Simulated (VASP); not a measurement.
A run of VASP 6.6.1:

File INCAR:

```
ALGO     = Normal         # electronic algorithm
EDIFF    = 1E-6           # SCF threshold, eV
ENCUT    = 420            # plane-wave cutoff, eV
GGA      = PE             # functional
GGA_COMPAT= False        
ISIF     = 2              # what is computed and relaxed
ISMEAR   = 0              # smearing method
ISYM     = 0            
IVDW     = 12             # dispersion correction
LASPH    = True           # aspherical terms in the spheres
LCHARG   = False          # write CHGCAR
LREAL    = False          # projectors in reciprocal space
LWAVE    = False          # write WAVECAR
NBANDS   = 11             # bands
NELM     = 120            # most SCF steps
NELMDL   = -8           
PREC     = Accurate       # precision mode
SIGMA    = 0.005          # smearing width, eV
```

The input KPOINTS:

```
k-points
0
Gamma
  1 1 1
```

File POSCAR:

```
BH3
1.0
   15.0000000000      0.0000000000      0.0000000000
    0.0000000000     15.5000000000      0.0000000000
    0.0000000000      0.0000000000     16.0000000000
B H
1 3
Direct
    0.4999998448      0.4999984029      0.4999982886
    0.5798488890      0.4994767055      0.4985728266
    0.4605819457      0.5671716308      0.5023859057
    0.4595693206      0.4333532608      0.4990429791
```

Potentials or basis: VASP PAW PBE potentials, release 64 (B, H).

Run with:

```console
$ cat potpaw_PBE.64/B/POTCAR potpaw_PBE.64/H/POTCAR > POTCAR
$ mpirun -np 1 vasp_gam > vasp.out
```

Hardware: 1 thread of Intel(R) Xeon(R) Platinum 8259CL CPU @ 2.50GHz (Skylake/Cascade Lake) (shared host).

How long does it take, and how much memory?

Wall time 3.1 min on 1 thread of Intel(R) Xeon(R) Platinum 8259CL CPU @ 2.50GHz (Skylake/Cascade Lake), with other jobs on the host, peak memory 1.6 GiB. Counts: scf iterations 25, k points 1.
